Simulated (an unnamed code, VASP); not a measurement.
# Two plane-wave programs on BaTe

Contents of INCAR:

```
SYSTEM = BaTe
PREC = Accurate
ENCUT = 520
EDIFF = 1E-7
ISMEAR = 0
SIGMA = 0.05
LREAL = .False.
LASPH = .True.
NELM = 100
ALGO = Normal
ISIF = 2
LWAVE = .False.
LCHARG = .False.
GGA = PS
NBANDS = 15
```

Contents of KPOINTS:

```
regular mesh
0
Gamma
  6 6 6
  0 0 0
```

The input POSCAR:

```
BaTe
1.0
    4.4329646400      0.0000000000      0.0000000000
    0.0000000000      4.4329646400      0.0000000000
    0.0000000000      0.0000000000      4.4329646400
Ba Te
1 1
Direct
    0.0000000000      0.0000000000      0.0000000000
    0.5000000000      0.5000000000      0.5000000000
```

Input for the unnamed code:

```yaml
crystal:
  lattice:
    - [4.43296464, 0.0, 0.0]
    - [0.0, 4.43296464, 0.0]
    - [0.0, 0.0, 4.43296464]
  atoms:
    - { symbol: Ba, position: [0.0, 0.0, 0.0] }
    - { symbol: Te, position: [0.5, 0.5, 0.5] }
basis:
  ecutwfc: 420
kpoints:
  mp_grid: { grid: [6, 6, 6] }
hamiltonian:
  xc: pbesol
scf:
  occupations: { method: gaussian, width: 0.05 }
output:
  forces: true
  stress: true
  eigenvalues: true
```

Change from the starting cell: strain +0.040 along x and y, +0.040 along z, atoms carried along.

Alike in both runs: task single point; functional PBEsol; k mesh 6 × 6 × 6; occupations gaussian, width 0.05 eV; no spin polarisation.

```csv
,VASP,unnamed code
version,VASP 6.6.1,unnamed code
potentials or method,"VASP PAW PBE potentials, release 64 (Ba_sv, Te)","scalar-relativistic, plane waves, PAW"
plane-wave cutoff (eV),520,420
valence electrons in the cell,16,26
```

|  | VASP | unnamed code | unnamed code less VASP |
| --- | --- | --- | --- |
| gap on the k mesh at the Fermi level (eV) | 0.95 | 1.02 | +0.073 |
| least direct gap on the mesh (eV) | 0.98 | 1.05 | +0.072 |
| pressure (GPa) | -4.2 | -4.5 | -0.31 |

VASP's potentials were made for PBE, not for PBEsol. VASP's potentials hold 16 valence electrons a cell and the unnamed code's 26, so a difference there can come from the potentials and not from the codes.

Spin-orbit coupling is off throughout.
